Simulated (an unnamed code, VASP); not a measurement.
# Two plane-wave programs on ZnO

```xyz
2
Lattice="1.4332 -3.5271 0.0000 1.4332 3.5271 0.0000 0.0000 0.0000 2.8385" Properties=species:S:1:pos:R:3 pbc="T T T"
Zn    0.0000    0.0000    0.0000
O     1.4332    0.0000    1.4192
```

Alike in both runs: task relaxation of cell and atoms; functional PBEsol; dispersion D4; k mesh 10 × 10 × 9; occupations fermi-dirac, width 0.05 eV; no spin polarisation.

```csv
,VASP,unnamed code
version,VASP 6.6.1,unnamed code
potentials or method,"VASP PAW PBE potentials, release 64 (Zn, O)",unnamed-code PAW
plane-wave cutoff (eV),600,420
valence electrons in the cell,18,18
```

```tsv
	VASP	unnamed code	unnamed code less VASP
gap on the k mesh at the Fermi level, each at its own relaxed structure (eV)	none	none	-
relaxed volume (Å³/atom)	11.26	11.29	+0.028
relaxed cell length with the largest relative difference (Å)	3.163	3.181	+0.0181
```

VASP's potentials were made for PBE, not for PBEsol. A gap of «none» marks a metal or a gap that the smearing closes.

Noted on VASP's run: the volume moved by over 15 %. Noted on the unnamed code's run: the volume moved by over 15 %; the plane-wave basis is chosen anew once the cell has moved, so the energies of steps on either side of that aren't comparable.

Run times:

- unnamed code: 27 s of wall time on 2 threads of an Intel Xeon at 2.7 GHz, started by `dft run input.yaml --threads 2 --pin off --max-ram 5632MiB --backend cpu --events-out ev --progress --plain --runs-dir out`.

Each run was timed once on a shared host, so it is rough. The unnamed code's time covers its whole relaxation, of 12 steps. The unnamed code was a development build. These times show the scale of the cost.
